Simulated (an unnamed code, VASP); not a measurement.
# Two plane-wave programs on ZnS

```
Zn S
1.0
     1.90400    1.09928   12.45762
    -1.90400    1.09928   12.45762
     0.00000   -2.19855   12.45762
Zn S
4 4
Direct
  0.58335 0.58335 0.58335
  0.99995 0.99995 0.99995
  0.41661 0.41661 0.41661
  0.16667 0.16667 0.16667
  0.35408 0.35408 0.35408
  0.10416 0.10416 0.10416
  0.52090 0.52090 0.52090
  0.93749 0.93749 0.93749
```

Alike in both runs: task single point; functional PBEsol; k mesh 6 × 6 × 6; occupations gaussian, width 0.01 eV; no spin polarisation.

```csv
,VASP,unnamed code
version,VASP 6.6.1,unnamed code
potentials or method,"VASP PAW PBE potentials, release 64 (Zn, S), cutoff 520 eV","plane waves, PAW"
valence electrons in the cell,72,72
```

```tsv
	VASP	unnamed code	unnamed code less VASP
gap on the k mesh at the Fermi level (eV)	2.05	2.05	-0.005
```

VASP's potentials were made for PBE, not for PBEsol.
